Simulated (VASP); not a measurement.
## SnGe3Te4: single point with PBE

The system is SnGe3Te4.

```
Sn Ge Te
1.0
     6.20003   -0.11995   -0.11015
    -0.12151    6.20018    0.11217
    -0.11499    0.11570    6.19303
Sn Ge Te
1 3 4
Direct
  0.99653 0.00330 0.00285
  0.47989 0.02012 0.51940
  0.47965 0.52049 0.01945
  0.98013 0.51993 0.51994
  0.01799 0.49054 0.98272
  0.51838 0.48165 0.48245
  0.01811 0.98193 0.49078
  0.50932 0.98203 0.98241
```

```
Program                : VASP 6.6.1
Task                   : single point
Functional             : PBE
Potentials or basis    : VASP PAW PBE potentials, release 64 (Sn_d, Ge_d, Te)
Cutoff                 : 520 eV
k mesh                 : 4 × 4 × 4
Occupations            : gaussian, width 0.2 eV
Spin                   : no spin polarisation
Dipole correction      : no
Further INCAR settings : ALGO = Normal; EDIFF = 1e-06; NBANDS = 50
```

* Pressure: 0.1 GPa
* Largest force: 0.037 eV/Å
* Band gap on the k mesh: 0.10 eV

Forces on the atoms (eV/Å):
```
Sn   0.004 -0.004 -0.003
Ge   0.011 -0.006 -0.007
Ge   0.012 -0.012 -0.003
Ge   0.004 -0.008 -0.010
Te   0.000  0.011 -0.003
Te  -0.022  0.023  0.019
Te   0.001 -0.003  0.010
Te  -0.010 -0.001 -0.002
```

Levels at points of the mesh, in eV from the valence-band top:
| k point | band 38 | band 39 | band 40 | band 41 | band 42 | band 43 |
| --- | --- | --- | --- | --- | --- | --- |
| (0.00, 0.00, 0.00) | -2.04 | -1.96 | -1.95 | 1.84 | 1.89 | 1.91 |
| (0.50, 0.00, 0.00) | -1.82 | -1.11 | -0.81 | 0.92 | 1.00 | 1.91 |
| (0.00, 0.50, 0.00) | -1.82 | -1.11 | -0.81 | 0.92 | 1.00 | 1.91 |
| (0.50, 0.50, 0.00) | -1.29 | -1.04 | -0.79 | 0.85 | 0.97 | 1.08 |
| (0.00, 0.00, 0.50) | -1.80 | -1.09 | -0.79 | 0.91 | 1.00 | 1.91 |
| (0.50, 0.00, 0.50) | -1.27 | -1.04 | -0.79 | 0.85 | 0.97 | 1.07 |
| (0.00, 0.50, 0.50) | -1.27 | -1.04 | -0.79 | 0.85 | 0.97 | 1.08 |
| (0.50, 0.50, 0.50) | -0.72 | -0.72 | 0.00 | 0.10 | 0.11 | 0.40 |

Wall time 8.4 min on 1 thread of Intel Xeon 8481C, with other jobs on the host, peak memory 0.57 GiB.

Caveat: spin-orbit coupling is left out, which moves the levels of the heavy elements. A k mesh can miss the band edges.
